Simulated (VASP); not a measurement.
A run of VASP 6.6.1:

The input INCAR:

```
  ALGO = Normal
  EDIFF = 1E-6
  ENCUT = 500
  GGA = PE
  GGA_COMPAT = F
  ISIF = 2
  ISMEAR = 0
  LASPH = T
  LCHARG = F
  LREAL = F
  LWAVE = F
  NBANDS = 17
  NELM = 120
  PREC = Accurate
  SIGMA = 0.02
```

Contents of KPOINTS:

```
k-points
0
Gamma
  8 8 8
```

The input POSCAR:

```
TlCl
1.0
    4.0503748171      0.0000000000      0.0000000000
    0.0000000000      4.0503748171      0.0000000000
    0.0000000000      0.0000000000      4.0503748171
Tl Cl
1 1
Direct
    0.0000000000      0.0000000000      0.0000000000
    0.5000000000      0.5000000000      0.5000000000
```

Potentials or basis: VASP PAW PBE potentials, release 64 (Tl_d, Cl).

Run with:

```bash
$ cat potpaw_PBE.64/Tl_d/POTCAR potpaw_PBE.64/Cl/POTCAR > POTCAR
$ mpirun -np 1 vasp_std > vasp.out
```

Hardware: 1 thread of Intel Xeon 8259CL, on a shared host.

Task: Estimate the wall time of this run.

Result: Run time: 36 s on 1 thread of Intel Xeon 8259CL (shared host), peak memory 0.16 GiB. Counts: scf iterations 14, k points 35.
